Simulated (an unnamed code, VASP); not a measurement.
# Two plane-wave programs on Cs2SnW3

Contents of INCAR:

```
SYSTEM = Cs2SnW3
ALGO = Normal ; EDIFF = 1E-7
EDIFFG = -0.08 ; ENCUT = 600
GGA = PE ; IBRION = 2
ISIF = 3 ; ISMEAR = 0
LASPH = .TRUE. ; LCHARG = .FALSE.
LREAL = .FALSE. ; LWAVE = .FALSE.
NELM = 100 ; NSW = 36
PREC = Accurate ; SIGMA = 0.2
```

KPOINTS

```
k-points
0
G
  4 4 2
  0 0 0
```

The input POSCAR:

```
Cs2SnW3
1.0
    5.2162676200      0.0000000000      0.0000000000
   -2.6081338100      4.5174202700      0.0000000000
    0.0000000000      0.0000000000      9.2315782900
Cs Sn W
2 1 3
Direct
    0.0000000000      0.0000000000      0.8130725200
    0.0000000000      0.0000000000      0.1869274800
    0.0000000000      0.0000000000      0.5000000000
    0.5000000000      0.0000000000      0.5000000000
    0.0000000000      0.5000000000      0.5000000000
    0.5000000000      0.5000000000      0.5000000000
```

Input for the unnamed code:

```yaml
crystal:
  lattice:
    - [5.21626762, 0.0, 0.0]
    - [-2.60813381, 4.51742027, 0.0]
    - [0.0, 0.0, 9.23157829]
  atoms:
    - { symbol: Cs, position: [0.0, 0.0, 0.81307252] }
    - { symbol: Cs, position: [0.0, 0.0, 0.18692748] }
    - { symbol: Sn, position: [0.0, 0.0, 0.5] }
    - { symbol: W, position: [0.5, 0.0, 0.5] }
    - { symbol: W, position: [0.0, 0.5, 0.5] }
    - { symbol: W, position: [0.5, 0.5, 0.5] }
basis:
  ecutwfc: 420
kpoints:
  mp_grid: { grid: [4, 4, 2] }
hamiltonian:
  xc: pbe
scf:
  occupations: { method: gaussian, width: 0.2 }
  lower_state_search: "off"
output:
  forces: true
  stress: true
  eigenvalues: true
relax:
  adjacent_minimum: "off"
  f_tol: 0.08
  max_steps: 16
  cell: { stress_tol: 0.8 }
```

Alike in both runs: task relaxation of cell and atoms; functional PBE; k mesh 4 × 4 × 2; occupations gaussian, width 0.2 eV; no spin polarisation.

|  | VASP | unnamed code |
| --- | --- | --- |
| version | VASP 6.6.1 | unnamed code |
| potentials or method | VASP PAW PBE potentials, release 64 (Cs_sv, Sn_d, W_sv) | scalar-relativistic, plane waves, PAW |
| plane-wave cutoff (eV) | 600 | 420 |
| valence electrons in the cell | 74 | 74 |

```tsv
	VASP	unnamed code	unnamed code less VASP
gap on the k mesh at the Fermi level, each at its own relaxed structure (eV)	none	none	-
relaxed volume (Å³/atom)	52.79	52.62	-0.179
relaxed length of the cell vector where the two differ most in proportion (Å)	12.566	12.497	-0.0694
```

A gap of «none» marks a metal or a gap that the smearing closes.

Spin-orbit coupling is off throughout. Noted on VASP's run: the volume moved by over 15 %.

Run times:

|  | unnamed code | VASP |
| --- | --- | --- |
| wall time | 66 s | not given |
| run on | 1 thread | 1 core |
| processor | Arm Neoverse V2 | Intel Xeon 6975P-C (Granite Rapids) |
| launch command | `dft run input.yaml --threads 1 --pin off --max-ram 2560MiB --backend cpu --events-out ev --progress --plain --runs-dir out` | `mpirun -np 1 vasp_std > vasp.out` |

Each run was timed once on a shared host, so it is rough. The unnamed code's time covers its whole relaxation, of 11 steps. The unnamed code was a development build.
